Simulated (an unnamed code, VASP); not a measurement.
## One calculation of Li2O, two programs

File INCAR:

```
PREC = Accurate
ENCUT = 750
EDIFF = 1E-6
ISMEAR = 0
SIGMA = 0.05
LREAL = F
LASPH = T
NELM = 120
ALGO = Normal
ISIF = 2
LWAVE = F
LCHARG = F
GGA = PE
NBANDS = 13
GGA_COMPAT = F
```

File KPOINTS:

```
regular mesh
0
Gamma
  8 8 8
```

File POSCAR:

```
Li2O
1.0
    0.0000000000      2.3816718750      2.3816718750
    2.3095000000      0.0721718750      2.3095000000
    2.3095000000      2.3095000000      0.0721718750
Li O
2 1
Direct
    0.2500000000      0.2500000000      0.2500000000
    0.7500000000      0.7500000000      0.7500000000
    0.0000000000      0.0000000000      0.0000000000
```

Input for the unnamed code:

```yaml
crystal:
  lattice:
    - [0.0, 2.381671875, 2.381671875]
    - [2.3095, 0.072171875, 2.3095]
    - [2.3095, 2.3095, 0.072171875]
  atoms:
    - { symbol: Li, position: [0.25, 0.25, 0.25] }
    - { symbol: Li, position: [0.75, 0.75, 0.75] }
    - { symbol: O, position: [0.0, 0.0, 0.0] }
basis:
  ecutwfc: 420
kpoints:
  mp_grid: { grid: [8, 8, 8] }
hamiltonian:
  xc: pbe
scf:
  occupations: { method: gaussian, width: 0.05 }
output:
  forces: true
  stress: true
  eigenvalues: true
  write_density: true
  write_potential: true
  elf: true
  volumetric_format: npy
```

Change from the starting cell: strain +0.0625 x Voigt [0, 0, 0, 1, 0, 0], atoms carried along.

Alike in both runs: task single point; functional PBE; k mesh 8 × 8 × 8; occupations gaussian, width 0.05 eV; no spin polarisation.

```csv
,VASP,unnamed code
version,VASP 6.6.1,unnamed code
potentials or method,"VASP PAW PBE potentials, release 64 (Li_sv, O), cutoff 750 eV","scalar-relativistic, plane waves, PAW"
valence electrons in the cell,12,12
```

```csv
,VASP,unnamed code,unnamed code less VASP
gap on the k mesh at the Fermi level (eV),4.89,4.90,+0.012
least direct gap on the mesh (eV),5.14,5.14,-0.001
pressure (GPa),0.4,0.7,+0.31
"traceless stress, the component that is largest in VASP (GPa)",-3.59,-3.53,+0.054
rms of the force components (eV/Å),0.006,0.003,-0.0037
```

Atom by atom the forces differ by 0.004 eV/Å (rms over components). The functional is the same, so the differences come from potentials, cutoffs and numerics.

Time and hardware:

|  | unnamed code | VASP |
| --- | --- | --- |
| wall time | 2.8 s | not given |
| run on | 1 thread | 1 core |
| processor | Arm Neoverse V1 | Intel Xeon Platinum 8488C (Sapphire Rapids) |
| launch command | `dft run input.yaml --threads 1 --pin off --max-ram 2560MiB --backend cpu --events-out ev --progress --plain --runs-dir out` | `mpirun -np 1 vasp_std > vasp.out` |

Each time is that of a single run on a host shared with other jobs, which can slow it. A run may also have computed things that aren't shown. The unnamed code was a development build. These times show the scale of the cost.
